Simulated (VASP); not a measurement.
Crystal: HfSi3W.

```xyz
5
Lattice="4.1279 0.0000 0.0000 -2.0640 3.5749 0.0000 0.0000 0.0000 5.0961" Properties=species:S:1:pos:R:3 pbc="T T T"
Hf    2.0640    1.1916    0.0000
Si    0.0000    0.0000    3.8488
Si    0.0000    0.0000    1.2473
Si    2.0640    1.1916    2.5481
W     0.0000    2.3833    2.5481
```

The cell was generated, and may not be a known phase.

| Property | Result |
| --- | --- |
| Program | VASP 6.6.1 |
| Task | relaxation of cell and atoms |
| Functional | PBE |
| Potentials or basis | VASP PAW PBE potentials, release 64 (Hf_pv, Si, W_sv) |
| Cutoff | 500 eV |
| k mesh | 5 × 5 × 3 |
| Occupations | gaussian, width 0.2 eV |
| Spin | no spin polarisation |

At the start: pressure 15.0 GPa; volume 15.04 Å³/atom.

How do energy, volume and symmetry change on relaxing?

Over 7 steps the energy falls by 82.4 meV/atom and the volume is 16.34 Å³/atom (+8.6 %); space group P-6m2 (No. 187, to 0.1 Å) before and after.

The path:
| step | energy change (eV) | largest force (eV/Å) | pressure (GPa) | volume (Å³) |
| --- | --- | --- | --- | --- |
| 1 | 0.0000 | 0.9813 | 14.96 | 75.20 |
| 2 | 0.0899 | 0.4362 | -13.62 | 91.47 |
| 3 | -0.3617 | 0.6795 | -1.39 | 82.34 |
| 4 | -0.3620 | 0.6858 | -1.06 | 82.16 |
| 5 | -0.3994 | 0.3566 | -0.08 | 81.59 |
| 6 | -0.4035 | 0.1759 | 0.47 | 81.32 |
| 7 | -0.4120 | 0.0079 | 0.00 | 81.69 |

Final structure:
```xyz
5
Lattice="4.2885 0.0000 0.0000 -2.1442 3.7139 0.0000 0.0000 0.0000 5.1292" Properties=species:S:1:pos:R:3 pbc="T T T"
Hf    2.1442    1.2380    0.0000
Si    0.0000    0.0000    3.7891
Si    0.0000    0.0000    1.3401
Si    2.1442    1.2380    2.5646
W     0.0000    2.4760    2.5646
```

Caveat: the k points lie up to 0.41 Å⁻¹ apart in the final cell, too coarse for converged energies and pressures of a metal.

Time and hardware: the PBE cell relaxation behind this (5 atoms in its input) took 3.8 min of wall time on one MPI rank of Intel Xeon 8481C. Launch command: `mpirun -np 1 vasp_std > vasp.out`. The host was shared with other jobs, which can slow a run.
